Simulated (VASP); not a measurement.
Runs of VASP 6.6.1 on Sn. The structure is that of space group I4_1/amd (No. 141), or close to it. The cells are those of the table. 

| level | spin | cell | k mesh | cutoff (eV) | smearing | grid for exact exchange (PRECFOCK) | share of exact exchange | screening parameter | gap on the mesh (eV) | pressure (GPa) |
| --- | --- | --- | --- | --- | --- | --- | --- | --- | --- | --- |
| HF | off | a = 4.542 Å, angles 97.4, 97.4, 137.9°, 2 atoms | 5 × 5 × 5 | 520 | fermi-dirac 0.05 eV | Normal | 1 | - | none | 0.3 |
| HF | off | a = 4.514 Å, angles 97.4, 97.4, 137.9°, 2 atoms | 5 × 5 × 5 | 520 | fermi-dirac 0.05 eV | Normal | 1 | - | none | 0.8 |
| HSE06 | non-collinear, zero start, SOC | a = 4.455 Å, angles 97.4, 97.4, 137.9°, 2 atoms | 4 × 4 × 4 | 520 | fermi-dirac 0.05 eV | Normal | 0.25 | 0.2079 1/Å | - | -0.8 |
| PBE-based screened hybrid with 25 % exact exchange | off | a = 4.521 Å, angles 96.5, 96.5, 140.6°, 2 atoms | 5 × 5 × 5 | 520 | fermi-dirac 0.05 eV | Normal | 0.25 | 0.3 1/Å | none | 0.0 |
| PBE | off | a = 4.455 Å, angles 97.4, 97.4, 137.9°, 2 atoms | 6 × 6 × 6 | 500 | fermi-dirac 0.06 eV | - | - | - | none | 1.3 |
| PBE0 | off | a = 4.455 Å, angles 97.4, 97.4, 137.9°, 2 atoms | 5 × 5 × 5 | 520 | fermi-dirac 0.05 eV | Normal | 0.25 | - | none | (b) |
| B3LYP | off | a = 4.455 Å, angles 97.4, 97.4, 137.9°, 2 atoms | 5 × 5 × 5 | 520 | fermi-dirac 0.05 eV | Normal | 0.2 | - | none | (a) |
| HF | off | a = 4.484 Å, angles 97.4, 97.4, 137.9°, 2 atoms | 5 × 5 × 5 | 520 | fermi-dirac 0.05 eV | Normal | 1 | - | none | 1.9 |

Alike in all rows: task single point; potentials or basis VASP PAW PBE potentials, release 64 (Sn_d).

Estimate the missing entries.

(a) 3.6; (b) -0.5.

Caveats: all runs use coarse meshes; the PAW data sets were made with another functional, which shifts forces and pressure a little (at least some runs); spin-orbit coupling is left out, which moves the levels of the heavy elements (at least some runs).

A k mesh can miss the band edges, and rows without SOC leave out spin-orbit coupling on Sn.

A gap of «none» marks levels without a gap at the run's occupations.

Run times: 8 timed runs behind this (inputs of 2 atoms) took 22 s to 2.1 h of wall time each (median 69 min), on 1 to 4 MPI ranks of various AMD EPYC and Intel Xeon processors. Of these: PBE single point, 22 s on one MPI rank; HF single point (3 runs), 36 to 48 min each on 2 MPI ranks; PBE0 single point, 90 min on 2 MPI ranks; HSE06 single point with spin-orbit coupling, 96 min on 4 MPI ranks; B3LYP single point, 2.1 h on one MPI rank. Launch command of the longest: `mpirun -np 1 vasp_std > vasp.out`. This isn't a like-for-like benchmark. The hosts were shared, so the times are rough.
